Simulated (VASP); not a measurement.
# AlIn3As4 (P-4m2) in VASP: notebook

AlIn3As4 is run at these levels: PBE; tasks: single point, relaxation of cell and atoms.

All numbers are computed with VASP 6.6.1; they aren't measurements. Logs are shortened: lines on timing, memory, paths and dates and some standing lists are left out, and cuts for length are marked.

### 1 The cell of the first run

It takes space group P-4m2 (No. 115, tetragonal). The conventional cell has a = 4.313 Å, b = 4.313 Å, c = 12.056 Å, α = 90.00°, β = 90.00°, γ = 90.00°. Within 3.3 Å of Al (site symmetry -4m2) lie 4 As at 2.53 Å. In (site symmetry 2mm) has 4 As at 2.66 to 2.68 Å within 3.5 Å. In (site symmetry -4m2) has 4 As at 2.66 Å within 3.5 Å. As (site symmetry 2mm) has 4 In at 2.66 Å within 3.5 Å. Within 3.3 Å of As (site symmetry 2mm) lie 2 Al at 2.53 Å and 2 In at 2.68 Å.

### 2 Single point, PBE

File INCAR:

```
PREC = Accurate
ENCUT = 520
EDIFF = 1E-6
ISMEAR = 0
SIGMA = 0.1
LREAL = F
LASPH = T
NELM = 60
ALGO = Normal
ISIF = 2
LWAVE = F
LCHARG = F
GGA = PE
NBANDS = 41
```

File KPOINTS:

```
regular mesh
0
Gamma
  4 4 2
```

File POSCAR:

```
AlIn3As4
1.0
    4.3130454653      0.0000000000      0.0000000000
    0.0000000000      4.3130454653      0.0000000000
    0.0000000000      0.0000000000     12.0557717422
Al In As
1 3 4
Direct
    0.5000000000      0.5000000000      0.5000000000
    0.0000000000      0.0000000000      0.7403168454
    0.5000000000      0.5000000000      0.0000000000
    0.0000000000      0.0000000000      0.2596831546
    0.5000000000      0.0000000000      0.1298503825
    0.0000000000      0.5000000000      0.3910241180
    0.5000000000      0.0000000000      0.6089758820
    0.0000000000      0.5000000000      0.8701496175
```

Potentials or basis: VASP PAW PBE potentials, release 64 (Al, In_d, As).

Command:

```bash
cat potpaw_PBE.64/Al/POTCAR potpaw_PBE.64/In_d/POTCAR potpaw_PBE.64/As/POTCAR > POTCAR
mpirun -np 1 vasp_std > vasp.out
```

OUTCAR:

```text
PREC = Accurate
   ENCUT = 520
   EDIFF = 1E-6
   ISMEAR = 0
   LREAL = F
   LASPH = T
   NELM = 60
   ISIF = 2
   GGA = PE

 ion  position               nearest neighbor table
   1  0.500  0.500  0.500-   6 2.53   7 2.53   7 2.53   6 2.53
   2  0.000  0.000  0.740-   8 2.66   8 2.66   7 2.68   7 2.68
   3  0.500  0.500  0.000-   5 2.66   8 2.66   5 2.66   8 2.66
   4  0.000  0.000  0.260-   5 2.66   5 2.66   6 2.68   6 2.68
   5  0.500  0.000  0.130-   4 2.66   4 2.66   3 2.66   3 2.66
   6  0.000  0.500  0.391-   1 2.53   1 2.53   4 2.68   4 2.68
   7  0.500  0.000  0.609-   1 2.53   1 2.53   2 2.68   2 2.68
   8  0.000  0.500  0.870-   2 2.66   2 2.66   3 2.66   3 2.66

  LATTYP: Found a simple tetragonal cell.
 ALAT       =     4.3130454653
 C/A-ratio  =     2.7951877251

  Lattice vectors:

 A1 = (   4.3130454653,   0.0000000000,   0.0000000000)
 A2 = (   0.0000000000,   4.3130454653,   0.0000000000)
 A3 = (   0.0000000000,   0.0000000000,  12.0557717422)

Analysis of symmetry for initial positions (statically):
=====================================================================
 Subroutine PRICEL returns:
 Original cell was already a primitive cell.

 Routine SETGRP: Setting up the symmetry group for a
 simple tetragonal supercell.

 Subroutine GETGRP returns: Found  8 space group operations
 (whereof  8 operations were pure point group operations)
 out of a pool of 16 trial point group operations.

The static configuration has the point symmetry D_2d.

Analysis of symmetry for dynamics (positions and initial velocities):
=====================================================================
 Subroutine PRICEL returns:
 Original cell was already a primitive cell.

 Routine SETGRP: Setting up the symmetry group for a
 simple tetragonal supercell.

 Subroutine GETGRP returns: Found  8 space group operations
 (whereof  8 operations were pure point group operations)
 out of a pool of 16 trial point group operations.

The dynamic configuration has the point symmetry D_2d.

 Subroutine INISYM returns: Found  8 space group operations
 (whereof  8 operations are pure point group operations),
 and found     1 'primitive' translations

----------------------------------------------------------------------------------------

                                     Primitive cell

  volume of cell :     224.2658

  direct lattice vectors                    reciprocal lattice vectors
     4.313045465  0.000000000  0.000000000     0.231854732  0.000000000  0.000000000
     0.000000000  4.313045465  0.000000000     0.000000000  0.231854732  0.000000000
     0.000000000  0.000000000 12.055771742     0.000000000  0.000000000  0.082947821

  length of vectors
     4.313045465  4.313045465 12.055771742     0.231854732  0.231854732  0.082947821

  position of ions in fractional coordinates (direct lattice)
     0.500000000  0.500000000  0.500000000
     0.000000000  0.000000000  0.740316845
     0.500000000  0.500000000  0.000000000
     0.000000000  0.000000000  0.259683155
     0.500000000  0.000000000  0.129850383
     0.000000000  0.500000000  0.391024118
     0.500000000  0.000000000  0.608975882
     0.000000000  0.500000000  0.870149617

  ion indices of the primitive-cell ions
   primitive index   ion index
                 1           1
                 2           2
                 3           3
                 4           4
                 5           5
                 6           6
                 7           7
                 8           8

----------------------------------------------------------------------------------------

 KPOINTS: regular mesh

Automatic generation of k-mesh.
 Grid dimensions read from file:
 generate k-points for:    4    4    2

 Generating k-lattice:

  Cartesian coordinates                     Fractional coordinates (reciprocal lattice)
     0.057963683  0.000000000  0.000000000     0.250000000  0.000000000  0.000000000
     0.000000000  0.057963683  0.000000000     0.000000000  0.250000000  0.000000000
     0.000000000  0.000000000  0.041473911     0.000000000  0.000000000  0.500000000

  Length of vectors
     0.057963683  0.057963683  0.041473911

  Shift w.r.t. Gamma in fractional coordinates (k-lattice)
     0.000000000  0.000000000  0.000000000

 Subroutine IBZKPT returns following result:
 ===========================================

 Found     12 irreducible k-points:

 Following reciprocal coordinates:
            Coordinates               Weight
  0.000000  0.000000  0.000000      1.000000
  0.250000  0.000000  0.000000      4.000000
  0.500000  0.000000  0.000000      2.000000
  0.250000  0.250000  0.000000      4.000000
  0.500000  0.250000  0.000000      4.000000
  0.500000  0.500000  0.000000      1.000000
  0.000000  0.000000  0.500000      1.000000
  0.250000  0.000000  0.500000      4.000000
  0.500000  0.000000  0.500000      2.000000
  0.250000  0.250000  0.500000      4.000000
  0.500000  0.250000  0.500000      4.000000
  0.500000  0.500000  0.500000      1.000000
   k-points           NKPTS =     12   k-points in BZ     NKDIM =     12   number of bands    NBANDS=     41
   number of dos      NEDOS =    301   number of ions     NIONS =      8
   total plane-waves  NPLWV =  92160
   dimension x,y,z NGX =    32 NGY =   32 NGZ =   90
   dimension x,y,z NGXF=    64 NGYF=   64 NGZF=  180
   ions per type =               1   3   4
   NGX,Y,Z   is equivalent  to a cutoff of  12.33, 12.33, 12.41 a.u.
   NGXF,Y,Z  is equivalent  to a cutoff of  24.67, 24.67, 24.82 a.u.
 SYSTEM =  unknown system
   PREC   = accura    normal or accurate (medium, high low for compatibility)
   ISTART =      0    job   : 0-new  1-cont  2-samecut
   ICHARG =      2    charge: 1-file 2-atom 10-const
   ISPIN  =      1    spin polarized calculation?
   LNONCOLLINEAR =      F non collinear calculations
   LSORBIT =      F    spin-orbit coupling
   LASPH  =      T    aspherical Exc in radial PAW
   ENCUT  =  520.0 eV  38.22 Ry    6.18 a.u.   8.02  8.02 22.42*2*pi/ulx,y,z
   NELM   =     60;   NELMIN=  2; NELMDL= -5     # of ELM steps
   EDIFF  = 0.1E-05   stopping-criterion for ELM
   LREAL  =      F    real-space projection
   EDIFFG = 0.1E-04   stopping-criterion for IOM
   NSW    =      0    number of steps for IOM
   IBRION =     -1    ionic relax: 0-MD 1-quasi-New 2-CG
   NFREE  =      0    steps in history (QN), initial steepest desc. (CG)
   ISIF   =      2    stress and relaxation
   ISYM   =      2    0-nonsym 1-usesym 2-fastsym
   POTIM  = 0.5000    time-step for ionic-motion
   TEBEG  =    0.0;   TEEND  =   0.0 temperature during run
   PSTRESS=    0.0 pullay stress
   NELECT =      62.0000    total number of electrons
   NUPDOWN=      -1.0000    fix difference up-down
   EMIN   =  10.00;   EMAX   =-10.00  energy-range for DOS
   EFERMI =   0.00;   METHOD = LEGACY
   ISMEAR =     0;   SIGMA  =   0.10  broadening in eV -4-tet -1-fermi 0-gaus
   EFERMI_NEDOS =   21; number of points for ismear=-14 and -15
   IALGO  =     38    algorithm
   IMIX   =      4    mixing-type and parameters
     AMIX     =   0.40;   BMIX     =  1.00
     AMIX_MAG =   1.60;   BMIX_MAG =  1.00
  volume/ion in A,a.u.               =      28.03       189.18
  Fermi-wavevector in a.u.,A,eV,Ry     =   1.066476  2.015347 15.474869  1.137371
  Thomas-Fermi vector in A             =   2.202061
   LORBIT       =      0    0 simple, 1 ext, 2 COOP (PROOUT), +10 PAW based schemes
   GGA     = PE    functional components
   LHFCALC =     F    Hartree Fock is set to
   AEXX    =    0.0000 exact exchange contribution
   IVDW    =     0    specifies the selected vdW correction
   LEPSILON=     F    determine dielectric tensor
   LRPA    =     F    only Hartree local field effects (RPA)
 non-spin polarized calculation
 Gauss-broadening in eV      SIGMA  =   0.10
  energy-cutoff  :      520.00
  volume of cell :      224.27
 maximum number of plane-waves:      6104
   NGX = 17   NGY = 17   NGZ = 45

 number of electron      61.9999996 magnetization

 Free energy of the ion-electron system (eV)
  ---------------------------------------------------
  ext. energy  EPLUGINS =         0.00000000
  ---------------------------------------------------
  free energy    TOTEN  =       -32.26410713 eV

  energy without entropy =      -32.25944283  energy(sigma->0) =      -32.26177498

 E-fermi :   3.8571     XC(G=0):  -8.8299

 val. band max:        3.8440864957   @ k =   0.0000   0.0000   0.0000
 cond. band min:       4.7855565569   @ k =   0.5000   0.0000   0.0000
 fundamental gap:      0.9414700612
 Fermi energy:         3.8571305534

 k-point     1 :       0.0000    0.0000    0.0000
  band No.  band energies     occupation
      1     -10.5100      2.00000
      2     -10.4619      2.00000
      3     -10.4087      2.00000
      4     -10.3727      2.00000
      5     -10.3727      2.00000
      6     -10.3496      2.00000
[... 33 lines left out ...]
     40       7.7814      0.00000
     41       7.7814      0.00000

 k-point     2 :       0.2500    0.0000    0.0000
  band No.  band energies     occupation
      1     -10.4977      2.00000
      2     -10.4601      2.00000
      3     -10.4102      2.00000
      4     -10.3933      2.00000
      5     -10.3662      2.00000
      6     -10.3620      2.00000
[... 33 lines left out ...]
     40       8.1868      0.00000
     41       8.8307      0.00000

 k-point     3 :       0.5000    0.0000    0.0000
  band No.  band energies     occupation
      1     -10.4831      2.00000
      2     -10.4813      2.00000
      3     -10.4358      2.00000
      4     -10.3916      2.00000
      5     -10.3579      2.00000
      6     -10.3572      2.00000
[... 33 lines left out ...]
     40       8.7451      0.00000
     41       8.8469      0.00000

 k-point     4 :       0.2500    0.2500    0.0000
  band No.  band energies     occupation
      1     -10.5000      2.00000
      2     -10.4754      2.00000
      3     -10.4138      2.00000
      4     -10.4067      2.00000
      5     -10.3536      2.00000
      6     -10.3499      2.00000
[... 33 lines left out ...]
     40       8.9160      0.00000
     41       9.0455      0.00000

 k-point     5 :       0.5000    0.2500    0.0000
  band No.  band energies     occupation
      1     -10.5043      2.00000
      2     -10.5038      2.00000
      3     -10.4322      2.00000
      4     -10.4053      2.00000
      5     -10.3435      2.00000
      6     -10.3418      2.00000
[... 33 lines left out ...]
     40       8.9276      0.00000
     41       9.7419      0.00000

 k-point     6 :       0.5000    0.5000    0.0000
  band No.  band energies     occupation
      1     -10.5265      2.00000
      2     -10.5265      2.00000
      3     -10.4279      2.00000
      4     -10.4279      2.00000
      5     -10.3328      2.00000
      6     -10.3328      2.00000
[... 33 lines left out ...]
     40       8.8524      0.00000
     41       8.8524      0.00000

 k-point     7 :       0.0000    0.0000    0.5000
  band No.  band energies     occupation
      1     -10.5111      2.00000
      2     -10.4591      2.00000
      3     -10.4107      2.00000
      4     -10.3729      2.00000
      5     -10.3729      2.00000
      6     -10.3491      2.00000
[... 33 lines left out ...]
     40       8.4331      0.00000
     41       8.4345      0.00000

 k-point     8 :       0.2500    0.0000    0.5000
  band No.  band energies     occupation
      1     -10.4985      2.00000
      2     -10.4581      2.00000
      3     -10.4121      2.00000
      4     -10.3930      2.00000
      5     -10.3664      2.00000
      6     -10.3615      2.00000
[... 33 lines left out ...]
     40       8.4596      0.00000
     41       8.5952      0.00000

 k-point     9 :       0.5000    0.0000    0.5000
  band No.  band energies     occupation
      1     -10.4831      2.00000
      2     -10.4813      2.00000
      3     -10.4358      2.00000
      4     -10.3916      2.00000
      5     -10.3580      2.00000
      6     -10.3573      2.00000
[... 33 lines left out ...]
     40       8.5293      0.00000
     41       8.6281      0.00000

 k-point    10 :       0.2500    0.2500    0.5000
  band No.  band energies     occupation
      1     -10.5005      2.00000
      2     -10.4746      2.00000
      3     -10.4118      2.00000
      4     -10.4088      2.00000
      5     -10.3535      2.00000
      6     -10.3499      2.00000
[... 33 lines left out ...]
     40       8.8341      0.00000
     41       8.8774      0.00000

 k-point    11 :       0.5000    0.2500    0.5000
  band No.  band energies     occupation
      1     -10.5045      2.00000
      2     -10.5038      2.00000
      3     -10.4318      2.00000
      4     -10.4050      2.00000
      5     -10.3436      2.00000
      6     -10.3421      2.00000
[... 33 lines left out ...]
     40       9.1732      0.00000
     41       9.5831      0.00000

 k-point    12 :       0.5000    0.5000    0.5000
  band No.  band energies     occupation
      1     -10.5267      2.00000
      2     -10.5267      2.00000
      3     -10.4274      2.00000
      4     -10.4274      2.00000
      5     -10.3331      2.00000
      6     -10.3331      2.00000
[... 33 lines left out ...]
     40      11.0315      0.00000
     41      11.0390      0.00000

------------------------ aborting loop because EDIFF is reached ----------------------------------------

  FORCE on cell =-STRESS in cart. coord.  units (eV):
  Direction    XX          YY          ZZ          XY          YZ          ZX
  --------------------------------------------------------------------------------------
  -------------------------------------------------------------------------------------
  Total        0.0185525      0.0185525     -0.0013254      0.0000000      0.0000000      0.0000000
  in kB        0.1325409      0.1325409     -0.0094686      0.0000000      0.0000000      0.0000000
  external PRESSURE =       0.0852044 kB  Pullay stress =       0.0000000 kB

 VOLUME and BASIS-vectors are now :
 -----------------------------------------------------------------------------
  energy-cutoff  :      520.00
  volume of cell :      224.27
      direct lattice vectors                 reciprocal lattice vectors
     4.313045465  0.000000000  0.000000000     0.231854732  0.000000000  0.000000000
     0.000000000  4.313045465  0.000000000     0.000000000  0.231854732  0.000000000
     0.000000000  0.000000000 12.055771742     0.000000000  0.000000000  0.082947821

 POSITION                                       TOTAL-FORCE (eV/Angst)
 -----------------------------------------------------------------------------------
      2.15652      2.15652      6.02789         0.000000     -0.000000      0.000000
      0.00000      0.00000      8.92509         0.000000     -0.000000     -0.009993
      2.15652      2.15652      0.00000         0.000000      0.000000      0.000000
      0.00000      0.00000      3.13068         0.000000     -0.000000      0.009993
      2.15652      0.00000      1.56545        -0.000000     -0.000000     -0.000822
      0.00000      2.15652      4.71410         0.000000     -0.000000     -0.010072
      2.15652      0.00000      7.34167         0.000000     -0.000000      0.010072
      0.00000      2.15652     10.49033         0.000000     -0.000000      0.000822
 -----------------------------------------------------------------------------------
    total drift:                                0.000000     -0.000000     -0.000000

  FREE ENERGIE OF THE ION-ELECTRON SYSTEM (eV)
  ---------------------------------------------------
  free  energy   TOTEN  =       -32.2641071282 eV

  energy  without entropy=      -32.2594428320  energy(sigma->0) =      -32.26177498
```

Wall time 63 s (1 thread of Intel Xeon 6975P-C (Granite Rapids), shared host); peak memory 0.33 GiB.

What came out:

```
Free energy            : -32.2641 eV
Pressure               : 0.0 GPa
Largest force          : 0.010 eV/Å
Band gap on the k mesh : zero (filled and empty bands touch)
```

Forces in eV/Å, atoms in the order of the input:
```
Al   0.000  0.000  0.000
In   0.000  0.000 -0.010
In   0.000  0.000  0.000
In   0.000  0.000  0.010
As   0.000  0.000 -0.001
As   0.000  0.000 -0.010
As   0.000  0.000  0.010
As   0.000  0.000  0.001
```

Caveat: the k points lie up to 0.36 Å⁻¹ apart; semilocal functionals underestimate gaps, and a narrow one can read as zero; spin-orbit coupling is left out, which moves the levels of the heavy elements.

### 3 Single point, PBE

This run uses another cell than the first one, of 23.45 Å³/atom.

File INCAR:

```
SYSTEM = AlIn3As4
PREC = Accurate
ENCUT = 520
EDIFF = 1E-6
ISMEAR = 0
SIGMA = 0.1
LREAL = .False.
LASPH = .True.
NELM = 100
ALGO = Normal
ISIF = 2
LWAVE = .False.
LCHARG = .False.
GGA = PE
NBANDS = 41
```

File KPOINTS:

```
regular mesh
0
Gamma
  4 4 2
  0 0 0
```

File POSCAR:

```
AlIn3As4
1.0
    4.0480641300      0.0000000000      0.0000000000
    0.0000000000      4.0480641300      0.0000000000
    0.0000000000      0.0000000000     11.4496544000
Al In As
1 3 4
Direct
    0.5000000000      0.5000000000      0.5000000000
    0.0000000000      0.0000000000      0.7500000000
    0.5000000000      0.5000000000      0.0000000000
    0.0000000000      0.0000000000      0.2500000000
    0.5000000000      0.0000000000      0.1250000000
    0.0000000000      0.5000000000      0.3750000000
    0.5000000000      0.0000000000      0.6250000000
    0.0000000000      0.5000000000      0.8750000000
```

Potentials or basis: VASP PAW PBE potentials, release 64 (Al, In_d, As).

Command:

```bash
cat potpaw_PBE.64/Al/POTCAR potpaw_PBE.64/In_d/POTCAR potpaw_PBE.64/As/POTCAR > POTCAR
mpirun -np 1 vasp_std > vasp.out
```

Run time: 65 s. Hardware: 1 thread of Intel Xeon 6975P-C (Granite Rapids), shared host; peak memory 0.3 GiB.

Results (log left out):

```yaml
Free_energy: -30.5348 eV
Pressure: 14.9 GPa
Largest_force: 1.882 eV/Å
Band_gap_on_the_k_mesh: 0.92 eV
```

Forces on the atoms (eV/Å):
```
Al   0.000  0.000  0.000
In   0.000  0.000 -0.075
In   0.000  0.000  0.000
In   0.000  0.000  0.075
As   0.000  0.000 -0.004
As   0.000  0.000  1.882
As   0.000  0.000 -1.882
As   0.000  0.000  0.004
```

Stress tensor (GPa, compression positive):
```
15.16  0.00  0.00
 0.00 15.16  0.00
 0.00  0.00 14.25
```

Levels at points of the mesh, in eV from the valence-band top:
| k point | band 29 | band 30 | band 31 | band 32 | band 33 | band 34 |
| --- | --- | --- | --- | --- | --- | --- |
| (0.00, 0.00, 0.00) | -0.03 | 0.00 | 0.00 | 0.92 | 1.27 | 2.04 |
| (0.50, 0.00, 0.00) | -1.15 | -1.10 | -1.08 | 1.46 | 1.51 | 2.88 |
| (0.50, 0.50, 0.00) | -2.75 | -2.75 | -2.72 | 1.26 | 1.26 | 2.00 |
| (0.00, 0.00, 0.50) | -0.78 | -0.52 | -0.52 | 1.39 | 1.58 | 2.35 |
| (0.50, 0.00, 0.50) | -1.16 | -1.16 | -1.12 | 2.40 | 2.46 | 2.46 |
| (0.50, 0.50, 0.50) | -3.13 | -3.07 | -3.07 | 2.21 | 2.21 | 2.48 |

Caveat: the cell stands under pressure; spin-orbit coupling is left out, which moves the levels of the heavy elements; forces of over 1 eV/Å act on the atoms, so gaps and moduli don't describe the material at rest.

[end of part 1 of 2]

The gap in the log of VASP goes by the Fermi energy; the results here count the filled bands.